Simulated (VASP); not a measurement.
Here is a VASP 6.6.1 calculation.

The input INCAR:

```
PREC = Accurate ; ENCUT = 500
EDIFF = 1E-6 ; ISMEAR = 0
SIGMA = 0.1 ; LREAL = False
LASPH = True ; NELM = 120
ALGO = Normal ; ISIF = 2
LWAVE = False ; LCHARG = False
GGA = PS ; NBANDS = 56
GGA_COMPAT = False
```

KPOINTS

```
Automatic mesh
0
Gamma
  8 8 8
```

POSCAR

```
Ti3Pt
1.0
    4.9810991802      0.0000000000      0.0000000000
    0.0000000000      4.9810991802      0.0000000000
    0.0000000000      0.0000000000      4.9810991802
Ti Pt
6 2
Direct
    0.2500000000      0.0000000000      0.5000000000
    0.5000000000      0.7500000000      0.0000000000
    0.7500000000      0.0000000000      0.5000000000
    0.5000000000      0.2500000000      0.0000000000
    0.0000000000      0.5000000000      0.7500000000
    0.0000000000      0.5000000000      0.2500000000
    0.0000000000      0.0000000000      0.0000000000
    0.5000000000      0.5000000000      0.5000000000
```

Potentials or basis: VASP PAW PBE potentials, release 64 (Ti_sv, Pt).

Command:

```sh
$ cat potpaw_PBE.64/Ti_sv/POTCAR potpaw_PBE.64/Pt/POTCAR > POTCAR
$ mpirun -np 1 vasp_std > vasp.out
```

**Question.** Predict the pressure.

**Answer.** -0.2 GPa.

**Question.** Estimate the band gap on the k mesh.

**Answer.** Zero (bands 46 and 47 overlap by 0.53 eV).

Caveat: the PAW data sets were made with another functional, which shifts forces and pressure a little; spin-orbit coupling is left out, which moves the levels of the heavy elements.

The PBEsol single point behind this (8 atoms in its input) needed 5.4 min of wall time on one MPI rank of Intel Xeon 8481C. The host was shared with other jobs.
